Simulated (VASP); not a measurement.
# Sn (Fd-3m) in VASP: notebook

The runs below take Sn through single point, relaxation of cell and atoms, with LDA.

All numbers are computed with VASP 6.6.1; they aren't measurements. Logs are shortened: lines on timing, memory, paths and dates and some standing lists are left out, and cuts for length are marked.

**1. The cell of the first run**

It takes space group Fd-3m (No. 227, cubic). The conventional cell has a = 6.474 Å, b = 6.474 Å, c = 6.474 Å, α = 90.00°, β = 90.00°, γ = 90.00°. Within 3.7 Å of Sn (site symmetry -43m) lie 4 Sn at 2.80 Å.

This isn't the form of Sn at room conditions, which is tetragonal (white tin).

**2. Single point, LDA**

File INCAR:

```
ALGO = Normal
EDIFF = 1E-6
ENCUT = 500
GGA_COMPAT = F
ISIF = 2
ISMEAR = 0
LASPH = T
LCHARG = F
LREAL = F
LWAVE = F
NBANDS = 21
NELM = 120
PREC = Accurate
SIGMA = 0.01
```

File KPOINTS:

```
k-points
0
Gamma
  10 10 10
```

File POSCAR:

```
Sn
1.0
    0.0000000000      3.2371443709      3.2371443709
    3.2371443709      0.0000000000      3.2371443709
    3.2371443709      3.2371443709      0.0000000000
Sn
2
Direct
    0.0000000000      0.0000000000      0.0000000000
    0.2500000000      0.2500000000      0.2500000000
```

Potentials or basis: VASP PAW LDA potentials, release 64 (Sn_d).

Launch:

```sh
$ cat potpaw_LDA.64/Sn_d/POTCAR > POTCAR
$ mpirun -np 1 vasp_std > vasp.out
```

OUTCAR:

```text
EDIFF = 1E-6
   ENCUT = 500
   ISIF = 2
   ISMEAR = 0
   LASPH = T
   LREAL = F
   NELM = 120
   PREC = Accurate

 ion  position               nearest neighbor table
   1  0.000  0.000  0.000-   2 2.80   2 2.80   2 2.80   2 2.80
   2  0.250  0.250  0.250-   1 2.80   1 2.80   1 2.80   1 2.80

  LATTYP: Found a face centered cubic cell.
 ALAT       =     6.4742887418

  Lattice vectors:

 A1 = (   0.0000000000,   3.2371443709,   3.2371443709)
 A2 = (   3.2371443709,   0.0000000000,   3.2371443709)
 A3 = (   3.2371443709,   3.2371443709,   0.0000000000)

Analysis of symmetry for initial positions (statically):
=====================================================================
 Subroutine PRICEL returns:
 Original cell was already a primitive cell.

 Routine SETGRP: Setting up the symmetry group for a
 face centered cubic supercell.

 Subroutine GETGRP returns: Found 48 space group operations
 (whereof 24 operations were pure point group operations)
 out of a pool of 48 trial point group operations.

The static configuration has the point symmetry T_d .
 The point group associated with its full space group is O_h .

Analysis of symmetry for dynamics (positions and initial velocities):
=====================================================================
 Subroutine PRICEL returns:
 Original cell was already a primitive cell.

 Routine SETGRP: Setting up the symmetry group for a
 face centered cubic supercell.

 Subroutine GETGRP returns: Found 48 space group operations
 (whereof 24 operations were pure point group operations)
 out of a pool of 48 trial point group operations.

The dynamic configuration has the point symmetry T_d .
 The point group associated with its full space group is O_h .

 Subroutine INISYM returns: Found 48 space group operations
 (whereof 24 operations are pure point group operations),
 and found     1 'primitive' translations

----------------------------------------------------------------------------------------

                                     Primitive cell

  volume of cell :      67.8447

  direct lattice vectors                    reciprocal lattice vectors
     0.000000000  3.237144371  3.237144371    -0.154457121  0.154457121  0.154457121
     3.237144371  0.000000000  3.237144371     0.154457121 -0.154457121  0.154457121
     3.237144371  3.237144371  0.000000000     0.154457121  0.154457121 -0.154457121

  length of vectors
     4.578013473  4.578013473  4.578013473     0.267527581  0.267527581  0.267527581

  position of ions in fractional coordinates (direct lattice)
     0.000000000  0.000000000  0.000000000
     0.250000000  0.250000000  0.250000000

  ion indices of the primitive-cell ions
   primitive index   ion index
                 1           1
                 2           2

----------------------------------------------------------------------------------------

 KPOINTS: k-points

Automatic generation of k-mesh.
 Grid dimensions read from file:
 generate k-points for:   10   10   10

 Generating k-lattice:

  Cartesian coordinates                     Fractional coordinates (reciprocal lattice)
    -0.015445712  0.015445712  0.015445712     0.100000000  0.000000000  0.000000000
     0.015445712 -0.015445712  0.015445712     0.000000000  0.100000000  0.000000000
     0.015445712  0.015445712 -0.015445712     0.000000000  0.000000000  0.100000000

  Length of vectors
     0.026752758  0.026752758  0.026752758

  Shift w.r.t. Gamma in fractional coordinates (k-lattice)
     0.000000000  0.000000000  0.000000000

 Subroutine IBZKPT returns following result:
 ===========================================

 Found     47 irreducible k-points:

 Following reciprocal coordinates:
            Coordinates               Weight
  0.000000  0.000000  0.000000      1.000000
  0.100000  0.000000  0.000000      8.000000
  0.200000  0.000000  0.000000      8.000000
  0.300000  0.000000  0.000000      8.000000
  0.400000  0.000000  0.000000      8.000000
  0.500000  0.000000  0.000000      4.000000
[... 16 lines left out ...]
  0.300000  0.300000  0.000000      6.000000
  0.400000  0.300000  0.000000     24.000000
 [... further k-points ...]
   k-points           NKPTS =     47   k-points in BZ     NKDIM =     47   number of bands    NBANDS=     21
   number of dos      NEDOS =    301   number of ions     NIONS =      2
   total plane-waves  NPLWV =  46656
   dimension x,y,z NGX =    36 NGY =   36 NGZ =   36
   dimension x,y,z NGXF=    72 NGYF=   72 NGZF=   72
   ions per type =               2
   NGX,Y,Z   is equivalent  to a cutoff of  13.07, 13.07, 13.07 a.u.
   NGXF,Y,Z  is equivalent  to a cutoff of  26.15, 26.15, 26.15 a.u.
 SYSTEM =  unknown system
   PREC   = accura    normal or accurate (medium, high low for compatibility)
   ISTART =      0    job   : 0-new  1-cont  2-samecut
   ICHARG =      2    charge: 1-file 2-atom 10-const
   ISPIN  =      1    spin polarized calculation?
   LNONCOLLINEAR =      F non collinear calculations
   LSORBIT =      F    spin-orbit coupling
   LASPH  =      T    aspherical Exc in radial PAW
   ENCUT  =  500.0 eV  36.75 Ry    6.06 a.u.   8.35  8.35  8.35*2*pi/ulx,y,z
   NELM   =    120;   NELMIN=  2; NELMDL= -5     # of ELM steps
   EDIFF  = 0.1E-05   stopping-criterion for ELM
   LREAL  =      F    real-space projection
   EDIFFG = 0.1E-04   stopping-criterion for IOM
   NSW    =      0    number of steps for IOM
   IBRION =     -1    ionic relax: 0-MD 1-quasi-New 2-CG
   NFREE  =      0    steps in history (QN), initial steepest desc. (CG)
   ISIF   =      2    stress and relaxation
   ISYM   =      2    0-nonsym 1-usesym 2-fastsym
   POTIM  = 0.5000    time-step for ionic-motion
   TEBEG  =    0.0;   TEEND  =   0.0 temperature during run
   PSTRESS=    0.0 pullay stress
   NELECT =      28.0000    total number of electrons
   NUPDOWN=      -1.0000    fix difference up-down
   EMIN   =  10.00;   EMAX   =-10.00  energy-range for DOS
   EFERMI =   0.00;   METHOD = LEGACY
   ISMEAR =     0;   SIGMA  =   0.01  broadening in eV -4-tet -1-fermi 0-gaus
   EFERMI_NEDOS =   21; number of points for ismear=-14 and -15
   IALGO  =     38    algorithm
   IMIX   =      4    mixing-type and parameters
     AMIX     =   0.40;   BMIX     =  1.00
     AMIX_MAG =   1.60;   BMIX_MAG =  1.00
  volume/ion in A,a.u.               =      33.92       228.92
  Fermi-wavevector in a.u.,A,eV,Ry     =   1.218865  2.303320 20.213234  1.485631
  Thomas-Fermi vector in A             =   2.354136
   LORBIT       =      0    0 simple, 1 ext, 2 COOP (PROOUT), +10 PAW based schemes
   GGA     = CA    functional components
   LHFCALC =     F    Hartree Fock is set to
   AEXX    =    0.0000 exact exchange contribution
   IVDW    =     0    specifies the selected vdW correction
   LEPSILON=     F    determine dielectric tensor
   LRPA    =     F    only Hartree local field effects (RPA)
 non-spin polarized calculation
 Gauss-broadening in eV      SIGMA  =   0.01
  energy-cutoff  :      500.00
  volume of cell :       67.84
 maximum number of plane-waves:      1759
 NGX is ok and might be reduce to    36

 number of electron      28.0000006 magnetization

 Free energy of the ion-electron system (eV)
  ---------------------------------------------------
  ext. energy  EPLUGINS =         0.00000000
  ---------------------------------------------------
  free energy    TOTEN  =        -8.93971663 eV

  energy without entropy =       -8.93969375  energy(sigma->0) =       -8.93970519

 E-fermi :   5.3558     XC(G=0):  -9.2240

 val. band max:        5.3557365409   @ k =   0.5000   0.0000   0.0000
 cond. band min:       5.4194080531   @ k =   0.4000   0.0000   0.0000
 fundamental gap:      0.0636715122
 Fermi energy:         5.3557640100

 k-point     1 :       0.0000    0.0000    0.0000
  band No.  band energies     occupation
      1     -16.1849      2.00000
      2     -16.1849      2.00000
      3     -16.1849      2.00000
      4     -16.1224      2.00000
      5     -16.1224      2.00000
      6     -15.8043      2.00000
[... 13 lines left out ...]
     20      13.5000      0.00000
     21      13.5000      0.00000

 k-point     2 :       0.1000    0.0000    0.0000
  band No.  band energies     occupation
      1     -16.1926      2.00000
      2     -16.1926      2.00000
      3     -16.1823      2.00000
      4     -16.1116      2.00000
      5     -16.1116      2.00000
      6     -15.8212      2.00000
[... 13 lines left out ...]
     20      12.7143      0.00000
     21      12.7143      0.00000

 k-point     3 :       0.2000    0.0000    0.0000
  band No.  band energies     occupation
      1     -16.2056      2.00000
      2     -16.2056      2.00000
      3     -16.1757      2.00000
      4     -16.0911      2.00000
      5     -16.0911      2.00000
      6     -15.8408      2.00000
[... 13 lines left out ...]
     20      12.3069      0.00000
     21      12.3069      0.00000

 k-point     4 :       0.3000    0.0000    0.0000
  band No.  band energies     occupation
      1     -16.2154      2.00000
      2     -16.2154      2.00000
      3     -16.1671      2.00000
      4     -16.0734      2.00000
      5     -16.0734      2.00000
      6     -15.8552      2.00000
[... 13 lines left out ...]
     20      12.5611      0.00000
     21      12.5611      0.00000

 k-point     5 :       0.4000    0.0000    0.0000
  band No.  band energies     occupation
      1     -16.2205      2.00000
      2     -16.2205      2.00000
      3     -16.1600      2.00000
      4     -16.0631      2.00000
      5     -16.0631      2.00000
      6     -15.8627      2.00000
[... 13 lines left out ...]
     20      13.4248      0.00000
     21      13.4248      0.00000

 k-point     6 :       0.5000    0.0000    0.0000
  band No.  band energies     occupation
      1     -16.2220      2.00000
      2     -16.2220      2.00000
      3     -16.1572      2.00000
      4     -16.0600      2.00000
      5     -16.0600      2.00000
      6     -15.8648      2.00000
[... 13 lines left out ...]
     20      14.2333      0.00000
     21      14.2371      0.00000

 k-point     7 :       0.1000    0.1000    0.0000
  band No.  band energies     occupation
      1     -16.1911      2.00000
      2     -16.1907      2.00000
      3     -16.1907      2.00000
      4     -16.1141      2.00000
      5     -16.1004      2.00000
      6     -15.8449      2.00000
[... 13 lines left out ...]
     20      11.9042      0.00000
     21      13.6105      0.00000
[... 291 lines left out ...]
      1     -16.2513      2.00000
      2     -16.2327      2.00000
      3     -16.1151      2.00000
      4     -16.0342      2.00000
      5     -16.0220      2.00000
      6     -15.9115      2.00000
[... 13 lines left out ...]
     20      13.1044      0.00000
     21      13.8124      0.00000

 k-point    21 :      -0.3000    0.2000    0.0000
  band No.  band energies     occupation
      1     -16.2439      2.00000
      2     -16.2324      2.00000
      3     -16.1213      2.00000
      4     -16.0574      2.00000
      5     -16.0239      2.00000
      6     -15.9053      2.00000
[... 13 lines left out ...]
     20      12.9008      0.00000
     21      14.3531      0.00000

 k-point    22 :      -0.2000    0.2000    0.0000
  band No.  band energies     occupation
      1     -16.2287      2.00000
      2     -16.2271      2.00000
      3     -16.1436      2.00000
      4     -16.0746      2.00000
      5     -16.0427      2.00000
      6     -15.8908      2.00000
[... 13 lines left out ...]
     20      13.1473      0.00000
     21      13.7320      0.00000

 k-point    23 :       0.3000    0.3000    0.0000
  band No.  band energies     occupation
      1     -16.2211      2.00000
      2     -16.2211      2.00000
      3     -16.1786      2.00000
      4     -16.0533      2.00000
      5     -15.9936      2.00000
      6     -15.9710      2.00000
[... 13 lines left out ...]
     20      14.1956      0.00000
     21      14.5005      0.00000

 k-point    24 :       0.4000    0.3000    0.0000
  band No.  band energies     occupation
      1     -16.2354      2.00000
      2     -16.2282      2.00000
      3     -16.1545      2.00000
      4     -16.0312      2.00000
      5     -15.9977      2.00000
      6     -15.9680      2.00000
[... 13 lines left out ...]
     20      14.6536      0.00000
     21      14.9476      0.00000

 [... further k-points ...]

------------------------ aborting loop because EDIFF is reached ----------------------------------------

  FORCE on cell =-STRESS in cart. coord.  units (eV):
  Direction    XX          YY          ZZ          XY          YZ          ZX
  --------------------------------------------------------------------------------------
  -------------------------------------------------------------------------------------
  Total       -0.0097593     -0.0097593     -0.0097593      0.0000000      0.0000000      0.0000000
  in kB       -0.2304698     -0.2304698     -0.2304698      0.0000000      0.0000000      0.0000000
  external PRESSURE =      -0.2304698 kB  Pullay stress =       0.0000000 kB

 VOLUME and BASIS-vectors are now :
 -----------------------------------------------------------------------------
  energy-cutoff  :      500.00
  volume of cell :       67.84
      direct lattice vectors                 reciprocal lattice vectors
     0.000000000  3.237144371  3.237144371    -0.154457121  0.154457121  0.154457121
     3.237144371  0.000000000  3.237144371     0.154457121 -0.154457121  0.154457121
     3.237144371  3.237144371  0.000000000     0.154457121  0.154457121 -0.154457121

 POSITION                                       TOTAL-FORCE (eV/Angst)
 -----------------------------------------------------------------------------------
      0.00000      0.00000      0.00000        -0.000000     -0.000000     -0.000000
      1.61857      1.61857      1.61857         0.000000      0.000000      0.000000
 -----------------------------------------------------------------------------------
    total drift:                                0.000000      0.000000      0.000000

  FREE ENERGIE OF THE ION-ELECTRON SYSTEM (eV)
  ---------------------------------------------------
  free  energy   TOTEN  =        -8.9397166322 eV

  energy  without entropy=       -8.9396937473  energy(sigma->0) =       -8.93970519
```

Wall time 50 s (1 thread of Intel Xeon 8481C, shared host); peak memory 0.19 GiB.

What came out:

| Item | Value |
| --- | --- |
| Free energy | -8.9397 eV |
| Pressure | 0.0 GPa |
| Band gap on the k mesh | zero (bands 14 and 15 overlap by 0.17 eV) |

Levels at points of the mesh, in eV from the Fermi level:
| k point | band 10 | band 11 | band 12 | band 13 | band 14 | band 15 | band 16 | band 17 | band 18 | band 19 |
| --- | --- | --- | --- | --- | --- | --- | --- | --- | --- | --- |
| (0.00, 0.00, 0.00) | -21.15 | -10.61 | -0.66 | 0.17 | 0.17 | 0.17 | 2.24 | 2.24 | 2.24 | 4.95 |
| (0.50, 0.00, 0.00) | -21.10 | -8.97 | -6.28 | -1.04 | -1.04 | 0.00 | 3.31 | 3.31 | 5.61 | 8.50 |
| (0.50, 0.50, 0.00) | -21.08 | -7.49 | -7.49 | -2.40 | -2.40 | 0.84 | 0.84 | 7.78 | 7.78 | 9.33 |

Caveat: spin-orbit coupling is left out, which moves the levels of the heavy elements.

**3. Relaxation of cell and atoms, LDA**

This run uses another cell than the first one, of 34.15 Å³/atom.

File INCAR:

```
PREC     = Accurate       # precision mode
ENCUT    = 500            # plane-wave cutoff, eV
EDIFF    = 1E-7           # SCF threshold, eV
ISMEAR   = 0              # smearing method
SIGMA    = 0.1            # smearing width, eV
LREAL    = F              # projectors in reciprocal space
LASPH    = T              # aspherical terms in the spheres
NELM     = 120            # most SCF steps
ALGO     = Normal         # electronic algorithm
ISIF     = 3              # what is computed and relaxed
LWAVE    = F              # write WAVECAR
LCHARG   = F              # write CHGCAR
IBRION   = 2              # ionic algorithm
NSW      = 100            # ionic steps
EDIFFG   = -0.002         # ionic threshold
GGA_COMPAT= F            
NELMIN   = 4
```

File KPOINTS:

```
regular mesh
0
Gamma
  10 10 10
```

File POSCAR:

```
Sn
1.0
    0.0000000000      3.2445000000      3.2445000000
    3.2445000000      0.0000000000      3.2445000000
    3.2445000000      3.2445000000      0.0000000000
Sn
2
Direct
    0.0000000000      0.0000000000      0.0000000000
    0.2500000000      0.2500000000      0.2500000000
```

Potentials or basis: VASP PAW LDA potentials, release 64 (Sn_d).

Launch:

```sh
$ cat potpaw_LDA.64/Sn_d/POTCAR > POTCAR
$ mpirun -np 1 vasp_std > vasp.out
```

It took 1.7 min on 1 thread of Intel Xeon 8481C, shared host; peak memory 0.2 GiB.

It converged, with:

```yaml
Free_energy: -8.9407 eV
Relaxed_volume: 33.92 Å³/atom
Relaxed_cell: a = 4.578 Å, b = 4.578 Å, c = 4.578 Å, α = 60.00°, β = 60.00°, γ = 60.00°
Space_group_after_relaxing_to_0.1_Å: Fd-3m (No. 227)
Energy_gained_by_relaxing: 0.2 meV/atom
Ionic_steps: 3
Pressure_after_relaxing: 0.0 GPa
Band_gap_on_the_k_mesh: zero (bands 14 and 15 overlap by 0.17 eV)
```

The path:
```tsv
step	energy change (eV)	largest force (eV/Å)	pressure (GPa)	volume (Å³)
1	0.0000	0.0000	-0.31	68.31
2	-0.0004	0.0000	0.12	67.66
3	-0.0004	0.0000	-0.01	67.85
```

Final structure:
```
Sn
1.0
     0.00000    3.23721    3.23721
     3.23721    0.00000    3.23721
     3.23721    3.23721    0.00000
Sn
2
Direct
  0.00000 0.00000 0.00000
  0.25000 0.25000 0.25000
```

Levels at points of the mesh, in eV from the Fermi level:
```tsv
k point	band 11	band 12	band 13	band 14	band 15	band 16	band 17	band 18
(0.00, 0.00, 0.00)	-10.65	-0.70	0.13	0.13	0.13	2.19	2.19	2.19
(0.50, 0.00, 0.00)	-9.01	-6.32	-1.08	-1.08	-0.04	3.27	3.27	5.57
(0.50, 0.50, 0.00)	-7.54	-7.54	-2.44	-2.44	0.80	0.80	7.74	7.74
```

Caveat: spin-orbit coupling is left out, which moves the levels of the heavy elements.

The gap in the log of VASP goes by the Fermi energy; the results here count the filled bands.